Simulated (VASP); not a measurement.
# MoS2 in VASP: relaxation of the atoms with PBE+D3(BJ)

Aim: the relaxation of the atoms of MoS2 with PBE+D3(BJ).

All numbers are computed with VASP 6.6.1; they aren't measurements. Logs are shortened: lines on timing, memory, paths and dates and some standing lists are left out, and cuts for length are marked.

## 1. The cell of the first run

The cell holds a sheet with vacuum, 9 atoms: a = 3.160 Å, b = 3.160 Å, c = 33.424 Å, α = 90.00°, β = 90.00°, γ = 120.00°.

## 2. Relaxation of the atoms, PBE+D3(BJ)

The input, INCAR:

```
SYSTEM = MoS2
ALGO = Normal
DIPOL = 0.5 0.5 0.500
EDIFF = 1E-6
EDIFFG = -0.004
ENCUT = 520
GGA = PE
IBRION = 2
IDIPOL = 3
ISIF = 2
ISMEAR = 0
IVDW = 12
KPAR = 4
LASPH = .TRUE.
LCHARG = .FALSE.
LDIPOL = .TRUE.
LREAL = .FALSE.
LWAVE = .FALSE.
NELM = 80
NSW = 100
PREC = Accurate
SIGMA = 0.02
```

The input, KPOINTS:

```
k-points
0
G
  12 12 1
  0 0 0
```

The input, POSCAR:

```
MoS2
1.0
    3.1600000000      0.0000000000      0.0000000000
   -1.5800000000      2.7366402760      0.0000000000
    0.0000000000      0.0000000000     33.4240000000
S Mo
6 3
Direct
    0.6666666667      0.3333333333      0.2692675921
    0.6666666667      0.3333333333      0.3629128770
    0.3333333333      0.6666666667      0.4531773576
    0.3333333333      0.6666666667      0.5468226424
    0.6666666667      0.3333333333      0.6370871230
    0.6666666667      0.3333333333      0.7307324079
    0.3333333333      0.6666666667      0.3160902346
    0.6666666667      0.3333333333      0.5000000000
    0.3333333333      0.6666666667      0.6839097654
```

Potentials or basis: VASP PAW PBE potentials, release 64 (S, Mo_sv).

Run with:

```console
$ cat potpaw_PBE.64/S/POTCAR potpaw_PBE.64/Mo_sv/POTCAR > POTCAR
$ mpirun -np 4 vasp_std > vasp.out
```

OUTCAR:

```text
SYSTEM = MoS2
   EDIFF = 1E-6
   EDIFFG = -0.004
   ENCUT = 520
   GGA = PE
   IBRION = 2
   ISIF = 2
   ISMEAR = 0
   IVDW = 12
   LASPH = .TRUE.
   LREAL = .FALSE.
   NELM = 80
   NSW = 100
   PREC = Accurate
 IVDW          = 12

 ion  position               nearest neighbor table
   1  0.667  0.333  0.269-   7 2.40   7 2.40   7 2.40
   2  0.667  0.333  0.363-   7 2.40   7 2.40   7 2.40
   3  0.333  0.667  0.453-   8 2.40   8 2.40   8 2.40
   4  0.333  0.667  0.547-   8 2.40   8 2.40   8 2.40
   5  0.667  0.333  0.637-   9 2.40   9 2.40   9 2.40
   6  0.667  0.333  0.731-   9 2.40   9 2.40   9 2.40
   7  0.333  0.667  0.316-   2 2.40   2 2.40   2 2.40   1 2.40   1 2.40   1 2.40
   8  0.667  0.333  0.500-   3 2.40   4 2.40   3 2.40   4 2.40   3 2.40   4 2.40
   9  0.333  0.667  0.684-   5 2.40   5 2.40   5 2.40   6 2.40   6 2.40   6 2.40

  LATTYP: Found a hexagonal cell.
 ALAT       =     3.1600000000
 C/A-ratio  =    10.5772151899

  Lattice vectors:

 A1 = (   3.1600000000,   0.0000000000,   0.0000000000)
 A2 = (  -1.5800000000,   2.7366402760,   0.0000000000)
 A3 = (   0.0000000000,   0.0000000000,  33.4240000000)

Analysis of symmetry for initial positions (statically):
=====================================================================
 Subroutine PRICEL returns:
 Original cell was already a primitive cell.

 Routine SETGRP: Setting up the symmetry group for a
 hexagonal supercell.

 Subroutine GETGRP returns: Found 12 space group operations
 (whereof 12 operations were pure point group operations)
 out of a pool of 24 trial point group operations.

The static configuration has the point symmetry D_3h.

Analysis of symmetry for dynamics (positions and initial velocities):
=====================================================================
 Subroutine PRICEL returns:
 Original cell was already a primitive cell.

 Routine SETGRP: Setting up the symmetry group for a
 hexagonal supercell.

 Subroutine GETGRP returns: Found 12 space group operations
 (whereof 12 operations were pure point group operations)
 out of a pool of 24 trial point group operations.

The dynamic configuration has the point symmetry D_3h.

 Subroutine INISYM returns: Found 12 space group operations
 (whereof 12 operations are pure point group operations),
 and found     1 'primitive' translations

----------------------------------------------------------------------------------------

                                     Primitive cell

  volume of cell :     289.0435

  direct lattice vectors                    reciprocal lattice vectors
     3.160000000  0.000000000  0.000000000     0.316455696  0.182705781  0.000000000
    -1.580000000  2.736640276  0.000000000     0.000000000  0.365411563  0.000000000
     0.000000000  0.000000000 33.424000000     0.000000000  0.000000000  0.029918621

  length of vectors
     3.160000000  3.160000000 33.424000000     0.365411563  0.365411563  0.029918621

  position of ions in fractional coordinates (direct lattice)
     0.666666667  0.333333333  0.269267592
     0.666666667  0.333333333  0.362912877
     0.333333333  0.666666667  0.453177358
     0.333333333  0.666666667  0.546822642
     0.666666667  0.333333333  0.637087123
     0.666666667  0.333333333  0.730732408
     0.333333333  0.666666667  0.316090235
     0.666666667  0.333333333  0.500000000
     0.333333333  0.666666667  0.683909765

  ion indices of the primitive-cell ions
   primitive index   ion index
                 1           1
                 2           2
                 3           3
                 4           4
                 5           5
                 6           6
                 7           7
                 8           8
                 9           9

----------------------------------------------------------------------------------------

 KPOINTS: k-points

Automatic generation of k-mesh.
 Grid dimensions read from file:
 generate k-points for:   12   12    1

 Generating k-lattice:

  Cartesian coordinates                     Fractional coordinates (reciprocal lattice)
     0.026371308  0.015225482  0.000000000     0.083333333  0.000000000  0.000000000
     0.000000000  0.030450964  0.000000000     0.000000000  0.083333333  0.000000000
     0.000000000  0.000000000  0.029918621     0.000000000  0.000000000  1.000000000

  Length of vectors
     0.030450964  0.030450964  0.029918621

  Shift w.r.t. Gamma in fractional coordinates (k-lattice)
     0.000000000  0.000000000  0.000000000

 Subroutine IBZKPT returns following result:
 ===========================================

 Found     19 irreducible k-points:

 Following reciprocal coordinates:
            Coordinates               Weight
  0.000000  0.000000  0.000000      1.000000
  0.083333 -0.000000  0.000000      6.000000
  0.166667  0.000000  0.000000      6.000000
  0.250000  0.000000  0.000000      6.000000
  0.333333 -0.000000  0.000000      6.000000
  0.416667  0.000000  0.000000      6.000000
[... 11 lines left out ...]
  0.333333  0.250000  0.000000     12.000000
  0.333333  0.333333  0.000000      2.000000
   k-points           NKPTS =     19   k-points in BZ     NKDIM =     19   number of bands    NBANDS=     46
   number of dos      NEDOS =    301   number of ions     NIONS =      9
   total plane-waves  NPLWV = 144000
   dimension x,y,z NGX =    24 NGY =   24 NGZ =  250
   dimension x,y,z NGXF=    48 NGYF=   48 NGZF=  500
   ions per type =               6   3
   NGX,Y,Z   is equivalent  to a cutoff of  12.63, 12.63, 12.43 a.u.
   NGXF,Y,Z  is equivalent  to a cutoff of  25.25, 25.25, 24.87 a.u.
 SYSTEM =  MoS2
   PREC   = accura    normal or accurate (medium, high low for compatibility)
   ISTART =      0    job   : 0-new  1-cont  2-samecut
   ICHARG =      2    charge: 1-file 2-atom 10-const
   ISPIN  =      1    spin polarized calculation?
   LNONCOLLINEAR =      F non collinear calculations
   LSORBIT =      F    spin-orbit coupling
   LASPH  =      T    aspherical Exc in radial PAW
   ENCUT  =  520.0 eV  38.22 Ry    6.18 a.u.   5.88  5.88 62.15*2*pi/ulx,y,z
   NELM   =     80;   NELMIN=  2; NELMDL= -5     # of ELM steps
   EDIFF  = 0.1E-05   stopping-criterion for ELM
   LREAL  =      F    real-space projection
   EDIFFG = -.4E-02   stopping-criterion for IOM
   NSW    =    100    number of steps for IOM
   IBRION =      2    ionic relax: 0-MD 1-quasi-New 2-CG
   NFREE  =      1    steps in history (QN), initial steepest desc. (CG)
   ISIF   =      2    stress and relaxation
   ISYM   =      2    0-nonsym 1-usesym 2-fastsym
   POTIM  = 0.5000    time-step for ionic-motion
   TEBEG  =    0.0;   TEEND  =   0.0 temperature during run
   PSTRESS=    0.0 pullay stress
   NELECT =      78.0000    total number of electrons
   NUPDOWN=      -1.0000    fix difference up-down
   EMIN   =  10.00;   EMAX   =-10.00  energy-range for DOS
   EFERMI =   0.00;   METHOD = LEGACY
   ISMEAR =     0;   SIGMA  =   0.02  broadening in eV -4-tet -1-fermi 0-gaus
   EFERMI_NEDOS =   21; number of points for ismear=-14 and -15
   IALGO  =     38    algorithm
   IMIX   =      4    mixing-type and parameters
     AMIX     =   0.40;   BMIX     =  1.00
     AMIX_MAG =   1.60;   BMIX_MAG =  1.00
  volume/ion in A,a.u.               =      32.12       216.73
  Fermi-wavevector in a.u.,A,eV,Ry     =   1.057918  1.999175 15.227508  1.119190
  Thomas-Fermi vector in A             =   2.193208
   LORBIT       =      0    0 simple, 1 ext, 2 COOP (PROOUT), +10 PAW based schemes
   GGA     = PE    functional components
   LHFCALC =     F    Hartree Fock is set to
   AEXX    =    0.0000 exact exchange contribution
   IVDW    =    12    specifies the selected vdW correction
   LEPSILON=     F    determine dielectric tensor
   LRPA    =     F    only Hartree local field effects (RPA)
 conjugate gradient relaxation of ions
 non-spin polarized calculation
 Gauss-broadening in eV      SIGMA  =   0.02
  energy-cutoff  :      520.00
  volume of cell :      289.04
 maximum number of plane-waves:      7816
 NGX is ok and might be reduce to    24

--------------------------------------- Ionic step        1  -------------------------------------------

 number of electron      78.0000005 magnetization

 Free energy of the ion-electron system (eV)
  ---------------------------------------------------
  ext. energy  EPLUGINS =         0.00000000
  ---------------------------------------------------
  free energy    TOTEN  =       -65.44710352 eV

  energy without entropy =      -65.44710352  energy(sigma->0) =      -65.44710352

------------------------ aborting loop because EDIFF is reached ----------------------------------------

 Edisp (eV)   -3.50264

 E8    (eV) :    -1.4453
[... 126 lines left out ...]
  FREE ENERGIE OF THE ION-ELECTRON SYSTEM (eV)
  ---------------------------------------------------
  free  energy   TOTEN  =       -68.9498435093 eV

  energy  without entropy=      -68.9498435093  energy(sigma->0) =      -68.94984351

[... ionic steps 4 to 14 ...]

--------------------------------------- Ionic step       15  -------------------------------------------

 number of electron      77.9999996 magnetization

 dipolmoment           0.000000      0.000000      0.000000 electrons x Angstroem

------------------------ aborting loop because EDIFF is reached ----------------------------------------

 Edisp (eV)   -3.54408

 E8    (eV) :    -1.4622
[... 85 lines left out ...]
--------------------------------------- Ionic step       17  -------------------------------------------

 number of electron      77.9999996 magnetization

 dipolmoment           0.000000      0.000000     -0.000000 electrons x Angstroem

 Free energy of the ion-electron system (eV)
  ---------------------------------------------------
  ext. energy  EPLUGINS =         0.00000000
  ---------------------------------------------------
  free energy    TOTEN  =       -65.41012609 eV

  energy without entropy =      -65.41012609  energy(sigma->0) =      -65.41012609

 E-fermi :   1.9513     XC(G=0):  -6.2800

 val. band max:        1.8052768516   @ k =   0.0000   0.0000   0.0000
 cond. band min:       2.8177662538   @ k =   0.1667   0.1667   0.0000
 fundamental gap:      1.0124894022
 Fermi energy:         1.9513461116

 k-point     1 :       0.0000    0.0000    0.0000
  band No.  band energies     occupation
      1     -59.6619      2.00000
      2     -59.6603      2.00000
      3     -59.6603      2.00000
      4     -33.8185      2.00000
      5     -33.8166      2.00000
      6     -33.8166      2.00000
[... 920 lines left out ...]
     45       4.6133      0.00000
     46       4.7331      0.00000

------------------------ aborting loop because EDIFF is reached ----------------------------------------

 vacuum level on the upper side and lower side of the slab       (xc-potential included)        -0.009        -0.009

 Edisp (eV)   -3.54427

 E8    (eV) :    -1.4623

  FORCE on cell =-STRESS in cart. coord.  units (eV):
  Direction    XX          YY          ZZ          XY          YZ          ZX
  --------------------------------------------------------------------------------------
  -------------------------------------------------------------------------------------
  Total      -0.86000    -0.86000    -0.08470     0.00000     0.00000    -0.00000
  in kB      -4.76702    -4.76702    -0.46949     0.00000     0.00000    -0.00000
  external pressure =       -3.33 kB  Pullay stress =        0.00 kB
[... 24 lines left out ...]
  FREE ENERGIE OF THE ION-ELECTRON SYSTEM (eV)
  ---------------------------------------------------
  free  energy   TOTEN  =       -68.9544000108 eV

  energy  without entropy=      -68.9544000108  energy(sigma->0) =      -68.95440001

 reached required accuracy - stopping structural energy minimisation

 vacuum level on the upper side and lower side of the slab         7.070         7.070
```

Wall time 29 min (4 MPI ranks of AMD EPYC 7R43 (Zen 3), shared host); peak memory 0.47 GiB.

Results:

```yaml
Free_energy: -68.9544 eV
Energy_gained_by_relaxing: 0.5 meV/atom
Ionic_steps: 17
Band_gap_on_the_k_mesh: 1.01 eV (least direct gap 1.69 eV)
Dispersion_energy_per_atom: -0.394 eV
```

The path:
```csv
step,energy change (eV),largest force (eV/Å),pressure (GPa)
1,0.0000,0.0323,-0.51
2,-0.0001,0.0264,-0.47
3,-0.0001,0.0268,-0.47
4,-0.0002,0.0245,-0.45
5,-0.0003,0.0344,-0.41
6,-0.0003,0.0347,-0.41
7,-0.0005,0.0320,-0.40
8,-0.0008,0.0308,-0.40
9,-0.0014,0.0319,-0.38
10,-0.0025,0.0339,-0.36
11,-0.0040,0.0399,-0.31
12,-0.0038,0.0749,-0.20
13,-0.0045,0.0465,-0.27
14,-0.0041,0.1209,-0.38
15,-0.0046,0.0165,-0.31
16,-0.0046,0.0206,-0.37
17,-0.0047,0.0014,-0.33
```

Final structure:
```
S Mo
1.0
     3.16000    0.00000    0.00000
    -1.58000    2.73664    0.00000
     0.00000    0.00000   33.42400
S Mo
6 3
Direct
  0.66667 0.33333 0.27220
  0.66667 0.33333 0.36574
  0.33333 0.66667 0.45327
  0.33333 0.66667 0.54673
  0.66667 0.33333 0.63426
  0.66667 0.33333 0.72780
  0.33333 0.66667 0.31899
  0.66667 0.33333 0.50000
  0.33333 0.66667 0.68101
```
